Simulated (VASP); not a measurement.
CsSe, 2 atoms in the cell. It takes space group Fm-3m (No. 225, cubic). The conventional cell has a = 6.625 Å, b = 6.625 Å, c = 6.625 Å, α = 90.00°, β = 90.00°, γ = 90.00°. Within 4.4 Å of Cs (site symmetry m-3m) lie 6 Se at 3.31 Å. Se (site symmetry m-3m) has 6 Cs at 3.31 Å within 4.4 Å. 

* Program: VASP 6.6.1
* Task: relaxation of cell and atoms
* Functional: PBE
* Potentials or basis: VASP PAW PBE potentials, release 64 (Cs_sv, Se)
* Cutoff: 600 eV
* k mesh: 4 × 4 × 4
* Occupations: gaussian, width 0.1 eV
* Spin: no spin polarisation
* Dipole correction: no
* Further INCAR settings: ALGO = Normal; EDIFF = 1e-06; IBRION = 2; EDIFFG = -0.04; NSW = 90; ISIF = 3

Potentials or basis: VASP PAW PBE potentials, release 64 (Cs_sv, Se).

Command:

```console
$ cat potpaw_PBE.64/Cs_sv/POTCAR potpaw_PBE.64/Se/POTCAR > POTCAR
$ mpirun -np 1 vasp_std > vasp.out
```

Hardware: 1 thread of AMD EPYC 9R45 (Zen 5), on a shared host.

Question: Estimate the wall time of this run.

Answer: It took 30 s on 1 thread of AMD EPYC 9R45 (Zen 5) (shared host), peak memory 0.21 GiB. Counts: scf iterations 49, k points 8, ion steps 5.
